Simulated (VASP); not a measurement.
Input of a VASP 6.6.1 run:

INCAR

```
SYSTEM = LaH
  PREC = Accurate
  ENCUT = 600
  EDIFF = 1E-7
  ISMEAR = 0
  SIGMA = 0.2
  LREAL = .False.
  LASPH = .True.
  NELM = 80
  ALGO = Normal
  ISIF = 3
  LWAVE = .False.
  LCHARG = .False.
  GGA = PE
  IBRION = 2
  NSW = 80
  EDIFFG = -0.025
```

Contents of KPOINTS:

```
regular mesh
0
Gamma
  6 4 4
  0 0 0
```

Contents of POSCAR:

```
LaH
1.0
   -2.5505338148     -0.0000249162     -2.4975708196
   -2.7561711468     -5.3618497124      2.7031583193
   -2.6578134619      5.2635418598      2.6049002991
La H
4 4
Direct
    0.4910164692      0.5030691513      1.0123229220
    1.0089763688      0.0081967950     -0.0084546140
    0.0208855567      0.5009176714      0.5044644931
    0.5068539555      0.9904449594      0.4970432455
   -0.0174639647      0.7410083821      0.2451750702
    0.5128255476      0.2636910279      0.2550924392
    0.4931077971      0.7410792083      0.7338846886
   -0.0162017304      0.2515928045      0.7604717553
```

Potentials or basis: VASP PAW PBE potentials, release 64 (La, H).

The run is started by

```console
$ cat potpaw_PBE.64/La/POTCAR potpaw_PBE.64/H/POTCAR > POTCAR
$ mpirun -np 1 vasp_std > vasp.out
```

(1) Predict the relaxed volume.

(2) What does it give for the space group after relaxing (to 0.1 Å)?

Answers

(1) 18.23 Å³/atom.

(2) Fm-3m (No. 225).

The PBE cell relaxation behind this (8 atoms in its input) needed 64 min (wall time) on one MPI rank of Intel Xeon 8259CL. The host was shared, so the time is rough.
